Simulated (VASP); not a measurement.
Set up this calculation in VASP 6.6.1, as the native input.

```
Task                   : single point
Functional             : LDA
Potentials or basis    : VASP PAW LDA potentials, release 64 (Ti_sv, C)
Cutoff                 : 600 eV
k mesh                 : 11 × 11 × 11
Occupations            : fermi-dirac, width 0.1 eV
Spin                   : no spin polarisation
Dipole correction      : no
Further INCAR settings : ALGO = Normal; EDIFF = 1e-06; NBANDS = 15
```

The structure of TiC lies in POSCAR:

```
TiC
1.0
    0.0000000000      2.0865052809      2.0865052809
    2.0865052809      0.0000000000      2.0865052809
    2.0865052809      2.0865052809      0.0000000000
Ti C
1 1
Direct
    0.0000000000      0.0000000000      0.0000000000
    0.5000000000      0.5000000000      0.5000000000
```

One way to write it, as run:

INCAR

```
SYSTEM = TiC
  ALGO = Normal
  EDIFF = 1E-6
  ENCUT = 600
  GGA = CA
  GGA_COMPAT = .FALSE.
  ISIF = 2
  ISMEAR = -1
  LASPH = .TRUE.
  LCHARG = .FALSE.
  LREAL = .FALSE.
  LWAVE = .FALSE.
  NBANDS = 15
  NELM = 120
  PREC = Accurate
  SIGMA = 0.1
```

KPOINTS

```
k-points
0
G
  11 11 11
  0 0 0
```

Potentials or basis: VASP PAW LDA potentials, release 64 (Ti_sv, C).

Command:

```console
$ cat potpaw_LDA.64/Ti_sv/POTCAR potpaw_LDA.64/C/POTCAR > POTCAR
$ mpirun -np 1 vasp_std > vasp.out
```

Results of the run:

The pressure is 20.6 GPa and the band gap on the k mesh is zero (bands 8 and 9 overlap by 1.08 eV).

Caveat: the cell stands under pressure.

It used 16 s of CPU time on 1 thread of Intel Xeon 8481C, with other jobs on the host.
